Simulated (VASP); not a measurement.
# Hf5S2 (an interface model) in VASP: single point with PBE+D3(BJ)

Aim: the single point of Hf5S2 (an interface model) with PBE+D3(BJ).

All numbers are computed with VASP 6.6.1; they aren't measurements. Logs are shortened: lines on timing, memory, paths and dates and some standing lists are left out, and cuts for length are marked.

## 1. The cell of the first run

The cell holds layers of an interface, 21 atoms: a = 6.349 Å, b = 6.349 Å, c = 24.787 Å, α = 90.00°, β = 90.00°, γ = 120.00°.

## 2. Single point, PBE+D3(BJ)

INCAR reads:

```
ALGO = Normal
DIPOL = 0.5 0.5 0.485
EDIFF = 1E-6
ENCUT = 400
GGA = PE
GGA_COMPAT = False
IDIPOL = 3
ISIF = 2
ISMEAR = 1
IVDW = 12
LASPH = True
LCHARG = True
LDIPOL = True
LELF = True
LREAL = False
LVACPOTAV = True
LVHAR = True
LWAVE = False
NBANDS = 109
NELM = 120
NELMDL = -8
PREC = Accurate
SIGMA = 0.1
```

KPOINTS reads:

```
k-points
0
Gamma
  4 4 1
```

POSCAR reads:

```
Hf5S2
1.0
    6.3486193887      0.0000000000      0.0000000000
   -3.1743096944      5.4980656695      0.0000000000
    0.0000000000      0.0000000000     24.7867976069
Hf S
15 6
Direct
    0.3333333333      0.1666666667      0.2824084059
    0.3333333333      0.6666666667      0.2824084059
    0.8333333333      0.1666666667      0.2824084059
    0.8333333333      0.6666666667      0.2824084059
    0.1666666667      0.3333333333      0.3792323733
    0.1726408439      0.8338570175      0.3783101221
    0.6612161736      0.3273591561      0.3783101221
    0.6661429825      0.8387838264      0.3783101221
    0.3246178072      0.1598598478      0.4835286963
    0.3401401522      0.6647579593      0.4835286963
    0.8352420407      0.1753821928      0.4835286963
    0.8333333333      0.6666666667      0.4747780915
    0.1764176108      0.0085279741      0.6256204536
    0.8321103633      0.3235823892      0.6256204536
    0.4914720259      0.6678896367      0.6256204536
    0.5000000000      0.0000000000      0.5606966800
    0.1666666667      0.3333333333      0.5612869991
    0.8333333333      0.6666666667      0.5727647805
    0.1628992314      0.6658959240      0.6830294364
    0.8341040760     -0.0029966926      0.6830294364
    0.5029966926      0.3371007686      0.6830294364
```

Potentials or basis: VASP PAW PBE potentials, release 64 (Hf_pv, S).

Started as:

```sh
$ cat potpaw_PBE.64/Hf_pv/POTCAR potpaw_PBE.64/S/POTCAR > POTCAR
$ mpirun -np 1 vasp_std > vasp.out
```

OUTCAR:

```text
EDIFF = 1E-6
   ENCUT = 400
   GGA = PE
   ISIF = 2
   ISMEAR = 1
   IVDW = 12
   LASPH = True
   LREAL = False
   NELM = 120
   NELMDL = -8
   PREC = Accurate
 IVDW          = 12

 ion  position               nearest neighbor table
   1  0.333  0.167  0.282-   7 2.98   6 3.00   5 3.02   4 3.17   4 3.17   2 3.17   2 3.17   3 3.17
                             3 3.17
   2  0.333  0.667  0.282-   6 2.98   8 3.00   5 3.02   3 3.17   3 3.17   1 3.17   1 3.17   4 3.17
                             4 3.17
   3  0.833  0.167  0.282-   8 2.98   7 3.00   5 3.02   2 3.17   2 3.17   4 3.17   4 3.17   1 3.17
                             1 3.17
   4  0.833  0.667  0.282-   8 3.02   7 3.02   6 3.02   1 3.17   1 3.17   3 3.17   3 3.17   2 3.17
                             2 3.17
   5  0.167  0.333  0.379-   1 3.02   2 3.02   3 3.02   7 3.16   8 3.16   6 3.16  10 3.16  11 3.16
                             9 3.16   6 3.19   8 3.19   7 3.19
   6  0.173  0.834  0.378-   2 2.98   1 3.00   4 3.02  12 3.03   7 3.12   8 3.12   5 3.16   9 3.17
                             5 3.19  10 3.20   7 3.23   8 3.23
   7  0.661  0.327  0.378-   1 2.98   3 3.00   4 3.02  12 3.03   6 3.12   8 3.12   5 3.16  11 3.17
                             5 3.19   9 3.20   6 3.23   8 3.23
   8  0.666  0.839  0.378-   3 2.98   2 3.00   4 3.02  12 3.03   7 3.12   6 3.12   5 3.16  10 3.17
                             5 3.19  11 3.20   7 3.23   6 3.23
   9  0.325  0.160  0.484-  17 2.65  16 2.66  12 3.13  10 3.16  11 3.16   5 3.16   6 3.17  10 3.19
                            11 3.19   7 3.20  12 3.23  13 3.65
  10  0.340  0.665  0.484-  17 2.65  16 2.66  12 3.13  11 3.16   9 3.16   5 3.16   8 3.17  11 3.19
                             9 3.19   6 3.20  12 3.23  15 3.65
  11  0.835  0.175  0.484-  17 2.65  16 2.66  12 3.13  10 3.16   9 3.16   5 3.16   7 3.17  10 3.19
                             9 3.19   8 3.20  12 3.23  14 3.65
  12  0.833  0.667  0.475-  18 2.43   8 3.03   7 3.03   6 3.03  10 3.13   9 3.13  11 3.13  11 3.23
                             9 3.23  10 3.23
  13  0.176  0.009  0.626-  21 2.52  18 2.54  19 2.56  20 2.57  16 2.63  17 2.63  14 3.61  15 3.61
                            15 3.63  14 3.63   9 3.65  14 3.77  15 3.77
  14  0.832  0.324  0.626-  20 2.52  18 2.54  21 2.56  19 2.57  16 2.63  17 2.63  15 3.61  13 3.61
                            15 3.63  13 3.63  11 3.65  13 3.77  15 3.77
  15  0.491  0.668  0.626-  19 2.52  18 2.54  20 2.56  21 2.57  16 2.63  17 2.63  14 3.61  13 3.61
                            13 3.63  14 3.63  10 3.65  13 3.77  14 3.77
  16  0.500  0.000  0.561-  14 2.63  15 2.63  13 2.63   9 2.66  11 2.66  10 2.66
  17  0.167  0.333  0.561-  13 2.63  15 2.63  14 2.63  10 2.65  11 2.65   9 2.65
  18  0.833  0.667  0.573-  12 2.43  15 2.54  13 2.54  14 2.54
  19  0.163  0.666  0.683-  15 2.52  13 2.56  14 2.57
  20  0.834  0.997  0.683-  14 2.52  15 2.56  13 2.57
  21  0.503  0.337  0.683-  13 2.52  14 2.56  15 2.57

  LATTYP: Found a hexagonal cell.
 ALAT       =     6.3486193887
 C/A-ratio  =     3.9042815594

  Lattice vectors:

 A1 = (   6.3486193887,   0.0000000000,   0.0000000000)
 A2 = (  -3.1743096944,   5.4980656695,   0.0000000000)
 A3 = (   0.0000000000,   0.0000000000,  24.7867976069)

Analysis of symmetry for initial positions (statically):
=====================================================================
 Subroutine PRICEL returns:
 Original cell was already a primitive cell.

 Routine SETGRP: Setting up the symmetry group for a
 hexagonal supercell.

 Subroutine GETGRP returns: Found  3 space group operations
 (whereof  1 operations were pure point group operations)
 out of a pool of 24 trial point group operations.

The static configuration has the point symmetry C_1 .
 The point group associated with its full space group is C_3 .

Analysis of symmetry for dynamics (positions and initial velocities):
=====================================================================
 Subroutine PRICEL returns:
 Original cell was already a primitive cell.

 Routine SETGRP: Setting up the symmetry group for a
 hexagonal supercell.

 Subroutine GETGRP returns: Found  3 space group operations
 (whereof  1 operations were pure point group operations)
 out of a pool of 24 trial point group operations.

The dynamic configuration has the point symmetry C_1 .
 The point group associated with its full space group is C_3 .

 Subroutine INISYM returns: Found  3 space group operations
 (whereof  1 operations are pure point group operations),
 and found     1 'primitive' translations

----------------------------------------------------------------------------------------

                                     Primitive cell

  volume of cell :     865.1863

  direct lattice vectors                    reciprocal lattice vectors
     6.348619389  0.000000000  0.000000000     0.157514562  0.090941075  0.000000000
    -3.174309694  5.498065669  0.000000000     0.000000000  0.181882149  0.000000000
     0.000000000  0.000000000 24.786797607     0.000000000  0.000000000  0.040344058

  length of vectors
     6.348619389  6.348619389 24.786797607     0.181882149  0.181882149  0.040344058

  position of ions in fractional coordinates (direct lattice)
     0.333333333  0.166666667  0.282408406
     0.333333333  0.666666667  0.282408406
     0.833333333  0.166666667  0.282408406
     0.833333333  0.666666667  0.282408406
     0.166666667  0.333333333  0.379232373
     0.172640844  0.833857018  0.378310122
[... 13 lines left out ...]
     0.834104076  0.997003307  0.683029436
     0.502996693  0.337100769  0.683029436

  ion indices of the primitive-cell ions
   primitive index   ion index
                 1           1
                 2           2
                 3           3
                 4           4
                 5           5
                 6           6
[... 13 lines left out ...]
                20          20
                21          21

----------------------------------------------------------------------------------------

 KPOINTS: k-points

Automatic generation of k-mesh.
 Grid dimensions read from file:
 generate k-points for:    4    4    1

 Generating k-lattice:

  Cartesian coordinates                     Fractional coordinates (reciprocal lattice)
     0.039378640  0.022735269  0.000000000     0.250000000 -0.000000000  0.000000000
     0.000000000  0.045470537  0.000000000     0.000000000  0.250000000  0.000000000
     0.000000000  0.000000000  0.040344058     0.000000000  0.000000000  1.000000000

  Length of vectors
     0.045470537  0.045470537  0.040344058

  Shift w.r.t. Gamma in fractional coordinates (k-lattice)
     0.000000000  0.000000000  0.000000000

 Subroutine IBZKPT returns following result:
 ===========================================

 Found      4 irreducible k-points:

 Following reciprocal coordinates:
            Coordinates               Weight
  0.000000  0.000000  0.000000      1.000000
  0.250000  0.000000  0.000000      6.000000
  0.500000  0.000000  0.000000      3.000000
  0.250000  0.250000  0.000000      6.000000
   k-points           NKPTS =      4   k-points in BZ     NKDIM =      4   number of bands    NBANDS=    109
   number of dos      NEDOS =    301   number of ions     NIONS =     21
   total plane-waves  NPLWV = 285768
   dimension x,y,z NGX =    42 NGY =   42 NGZ =  162
   dimension x,y,z NGXF=    84 NGYF=   84 NGZF=  324
   ions per type =              15   6
   NGX,Y,Z   is equivalent  to a cutoff of  11.00, 11.00, 10.87 a.u.
   NGXF,Y,Z  is equivalent  to a cutoff of  22.00, 22.00, 21.73 a.u.
 SYSTEM =  unknown system
   PREC   = accura    normal or accurate (medium, high low for compatibility)
   ISTART =      0    job   : 0-new  1-cont  2-samecut
   ICHARG =      2    charge: 1-file 2-atom 10-const
   ISPIN  =      1    spin polarized calculation?
   LNONCOLLINEAR =      F non collinear calculations
   LSORBIT =      F    spin-orbit coupling
   LASPH  =      T    aspherical Exc in radial PAW
   ENCUT  =  400.0 eV  29.40 Ry    5.42 a.u.  10.35 10.35 40.42*2*pi/ulx,y,z
   NELM   =    120;   NELMIN=  2; NELMDL= -8     # of ELM steps
   EDIFF  = 0.1E-05   stopping-criterion for ELM
   LREAL  =      F    real-space projection
   EDIFFG = 0.1E-04   stopping-criterion for IOM
   NSW    =      0    number of steps for IOM
   IBRION =     -1    ionic relax: 0-MD 1-quasi-New 2-CG
   NFREE  =      0    steps in history (QN), initial steepest desc. (CG)
   ISIF   =      2    stress and relaxation
   ISYM   =      2    0-nonsym 1-usesym 2-fastsym
   POTIM  = 0.5000    time-step for ionic-motion
   TEBEG  =    0.0;   TEEND  =   0.0 temperature during run
   PSTRESS=    0.0 pullay stress
   NELECT =     186.0000    total number of electrons
   NUPDOWN=      -1.0000    fix difference up-down
   EMIN   =  10.00;   EMAX   =-10.00  energy-range for DOS
   EFERMI =   0.00;   METHOD = LEGACY
   ISMEAR =     1;   SIGMA  =   0.10  broadening in eV -4-tet -1-fermi 0-gaus
   EFERMI_NEDOS =   21; number of points for ismear=-14 and -15
   IALGO  =     38    algorithm
   IMIX   =      4    mixing-type and parameters
     AMIX     =   0.40;   BMIX     =  1.00
     AMIX_MAG =   1.60;   BMIX_MAG =  1.00
  volume/ion in A,a.u.               =      41.20       278.03
  Fermi-wavevector in a.u.,A,eV,Ry     =   0.980715  1.853282 13.086096  0.961801
  Thomas-Fermi vector in A             =   2.111666
   LORBIT       =      0    0 simple, 1 ext, 2 COOP (PROOUT), +10 PAW based schemes
   GGA     = PE    functional components
   LHFCALC =     F    Hartree Fock is set to
   AEXX    =    0.0000 exact exchange contribution
   IVDW    =    12    specifies the selected vdW correction
   LEPSILON=     F    determine dielectric tensor
   LRPA    =     F    only Hartree local field effects (RPA)
 non-spin polarized calculation
 Methfessel and Paxton  Order N= 1 SIGMA  =   0.10
  energy-cutoff  :      400.00
  volume of cell :      865.19
 maximum number of plane-waves:     15783
 NGX is ok and might be reduce to    42
   NGX = 21   NGY = 21   NGZ = 81

 dipolmoment           0.000000      0.000000     -0.090910 electrons x Angstroem

 number of electron     185.9999976 magnetization

 dipolmoment           0.000000      0.000000      0.130812 electrons x Angstroem

 Free energy of the ion-electron system (eV)
  ---------------------------------------------------
  ext. energy  EPLUGINS =         0.00000000
  ---------------------------------------------------
  free energy    TOTEN  =      -183.13548018 eV

  energy without entropy =     -183.13692049  energy(sigma->0) =     -183.13596028

 E-fermi :   0.4933     XC(G=0):  -6.2101

 val. band max:        0.4620286734   @ k =   0.2500   0.0000   0.0000
 cond. band min:       0.5292706204   @ k =   0.0000   0.0000   0.0000
 fundamental gap:      0.0672419470
 Fermi energy:         0.4933497560

 k-point     1 :       0.0000    0.0000    0.0000
  band No.  band energies     occupation
      1     -31.4504      2.00000
      2     -31.4421      2.00000
      3     -31.4421      2.00000
      4     -31.4296      2.00000
      5     -31.3577      2.00000
      6     -31.3179      2.00000
[... 97 lines left out ...]
    104       1.7947     -0.00000
    105       1.8571     -0.00000

 k-point     2 :       0.2500    0.0000    0.0000
  band No.  band energies     occupation
      1     -31.4811      2.00000
      2     -31.4612      2.00000
      3     -31.3959      2.00000
      4     -31.3862      2.00000
      5     -31.3509      2.00000
      6     -31.3482      2.00000
[... 97 lines left out ...]
    104       1.6370     -0.00000
    105       1.6730     -0.00000

 k-point     3 :       0.5000    0.0000    0.0000
  band No.  band energies     occupation
      1     -31.4957      2.00000
      2     -31.4260      2.00000
      3     -31.4175      2.00000
      4     -31.3595      2.00000
      5     -31.3561      2.00000
      6     -31.3443      2.00000
[... 97 lines left out ...]
    104       1.4488     -0.00000
    105       1.4964     -0.00000

 k-point     4 :       0.2500    0.2500    0.0000
  band No.  band energies     occupation
      1     -31.4706      2.00000
      2     -31.4660      2.00000
      3     -31.4091      2.00000
      4     -31.3615      2.00000
      5     -31.3544      2.00000
      6     -31.3397      2.00000
[... 97 lines left out ...]
    104       1.3771     -0.00000
    105       1.4975     -0.00000
 [bands above 105 left out]

------------------------ aborting loop because EDIFF is reached ----------------------------------------

 Edisp (eV)   -7.33934

 E8    (eV) :    -3.7350

  FORCE on cell =-STRESS in cart. coord.  units (eV):
  Direction    XX          YY          ZZ          XY          YZ          ZX
  --------------------------------------------------------------------------------------
  -------------------------------------------------------------------------------------
  Total      -8.90745    -8.90745    -2.02292     0.00000    -0.00000    -0.00000
  in kB     -16.49507   -16.49507    -3.74610     0.00000    -0.00000    -0.00000
  external pressure =      -12.25 kB  Pullay stress =        0.00 kB

 VOLUME and BASIS-vectors are now :
 -----------------------------------------------------------------------------
  energy-cutoff  :      400.00
  volume of cell :      865.19
      direct lattice vectors                 reciprocal lattice vectors
     6.348619389  0.000000000  0.000000000     0.157514562  0.090941075  0.000000000
    -3.174309694  5.498065669  0.000000000     0.000000000  0.181882149  0.000000000
     0.000000000  0.000000000 24.786797607     0.000000000  0.000000000  0.040344058

 POSITION                                       TOTAL-FORCE (eV/Angst)
 -----------------------------------------------------------------------------------
      1.58715      0.91634      7.00000        -0.099266      0.013040      0.046654
     -0.00000      3.66538      7.00000         0.038340     -0.092487      0.046654
      4.76146      0.91634      7.00000         0.060927      0.079447      0.046654
      3.17431      3.66538      7.00000         0.000000     -0.000000      0.068766
      0.00000      1.83269      9.39996         0.000000     -0.000000     -0.033943
     -1.55089      4.58460      9.37710         0.028427      0.022744     -0.032942
[... 13 lines left out ...]
      2.13061      5.48159     16.93011        -0.004410      0.005325     -0.105632
      2.12327      1.85340     16.93011        -0.002406     -0.006482     -0.105632
 -----------------------------------------------------------------------------------
    total drift:                                0.000000     -0.000001      0.002894

  FREE ENERGIE OF THE ION-ELECTRON SYSTEM (eV)
  ---------------------------------------------------
  free  energy   TOTEN  =      -190.4748238616 eV

  energy  without entropy=     -190.4762641766  energy(sigma->0) =     -190.47530397

 vacuum level on the upper side and lower side of the slab         5.616         4.937
```

Run time: 54 min. Hardware: 1 thread of Intel Xeon 8259CL, shared host; peak memory 0.68 GiB.

Results:

```yaml
Free_energy: -190.4748 eV
Largest_force: 0.110 eV/Å
Band_gap_on_the_k_mesh: zero (bands 93 and 94 overlap by 0.73 eV)
Dispersion_energy_per_atom: -0.349 eV
```

Forces in eV/Å, atoms in the order of the input:
```
Hf  -0.099  0.013  0.047
Hf   0.038 -0.092  0.047
Hf   0.061  0.079  0.047
Hf   0.000  0.000  0.069
Hf   0.000  0.000 -0.034
Hf   0.028  0.023 -0.033
Hf   0.005 -0.036 -0.033
Hf  -0.034  0.013 -0.033
Hf   0.021  0.001  0.017
Hf  -0.011  0.018  0.017
Hf  -0.010 -0.019  0.017
Hf   0.000  0.000  0.049
Hf   0.009  0.019  0.061
Hf   0.012 -0.017  0.061
Hf  -0.021 -0.002  0.061
S    0.000  0.000 -0.034
S    0.000  0.000 -0.022
S    0.000  0.000  0.012
S    0.007  0.001 -0.106
S   -0.004  0.005 -0.106
S   -0.002 -0.006 -0.106
```

Caveat: spin-orbit coupling is left out, which moves the levels of the heavy elements.

The gap in the log of VASP goes by the Fermi energy; the results here count the filled bands.